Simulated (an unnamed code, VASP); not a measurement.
## Ta3N: VASP beside the unnamed code

Contents of INCAR:

```
ALGO     = Normal         # electronic algorithm
EDIFF    = 1E-6           # SCF threshold, eV
ENCUT    = 600            # plane-wave cutoff, eV
GGA      = PS             # functional
GGA_COMPAT= False        
ISIF     = 2              # what is computed and relaxed
ISMEAR   = 0              # smearing method
LASPH    = True           # aspherical terms in the spheres
LCHARG   = False          # write CHGCAR
LREAL    = False          # projectors in reciprocal space
LWAVE    = False          # write WAVECAR
NBANDS   = 27             # bands
NELM     = 120            # most SCF steps
PREC     = Accurate       # precision mode
SIGMA    = 0.15           # smearing width, eV
```

KPOINTS

```
k-points
0
Gamma
  18 18 8
```

The input POSCAR:

```
Ta3N
1.0
    3.1205247677      0.0000000000      0.0000000000
   -1.5602623839      2.7024537220      0.0000000000
    0.0000000000      0.0000000000      8.0459191266
Ta N
3 1
Direct
    0.0000000000      0.0000000000      0.5000000000
    0.3333333333      0.6666666667      0.1725859884
    0.6666666667      0.3333333333      0.8274140116
    0.0000000000      0.0000000000      0.0000000000
```

Input for the unnamed code:

```yaml
crystal:
  lattice:
    - [3.1205247677, 0.0, 0.0]
    - [-1.5602623839, 2.702453722, 0.0]
    - [0.0, 0.0, 8.0459191266]
  atoms:
    - { symbol: Ta, position: [0.0, 0.0, 0.5] }
    - { symbol: Ta, position: [0.3333333333, 0.6666666667, 0.1725859884] }
    - { symbol: Ta, position: [0.6666666667, 0.3333333333, 0.8274140116] }
    - { symbol: "N", position: [0.0, 0.0, 0.0] }
basis:
  ecutwfc: 420
kpoints:
  mp_grid: { grid: [18, 18, 8] }
hamiltonian:
  xc: pbesol
scf:
  occupations: { method: gaussian, width: 0.15 }
  lower_state_search: standard
  algorithm: direct_min
output:
  forces: true
  eigenvalues: true
  stress: true
```

Alike in both runs: task single point; functional PBEsol; k mesh 18 × 18 × 8; occupations gaussian, width 0.15 eV; no spin polarisation.

```csv
,VASP,unnamed code
version,VASP 6.6.1,unnamed code
potentials or method,"VASP PAW PBE potentials, release 64 (Ta_pv, N)","scalar-relativistic, plane waves, PAW"
plane-wave cutoff (eV),600,420
valence electrons in the cell,38,44
```

VASP gave:

| Item | Value |
| --- | --- |
| gap on the k mesh at the Fermi level (eV) | none |
| rms of the force components (eV/Å) | 0.271 |

Question: Estimate the unnamed code's values.

Answer: gap on the k mesh at the Fermi level (eV): none; rms of the force components (eV/Å): 0.284.

VASP's potentials were made for PBE, not for PBEsol. Atom by atom the forces differ by 0.013 eV/Å (rms over components). A gap of «none» marks a metal or a gap that the smearing closes. The functional is the same, so the differences come from potentials, cutoffs and numerics. VASP's potentials hold 38 valence electrons a cell and the unnamed code's 44, so a difference there can come from the potentials and not from the codes.

Neither program's run includes spin-orbit coupling.

Time and hardware:

- unnamed code: 48 s of wall time on 2 threads of an Intel Xeon at 2.7 GHz, started by `dft run input.yaml --threads 2 --pin off --max-ram 5120MiB --backend cpu --events-out ev --progress --plain --runs-dir out`.

Each run was timed once on a host shared with other jobs, which can slow it. A run may also have computed things that aren't shown. The unnamed code was a development build. These times show the scale of the cost.
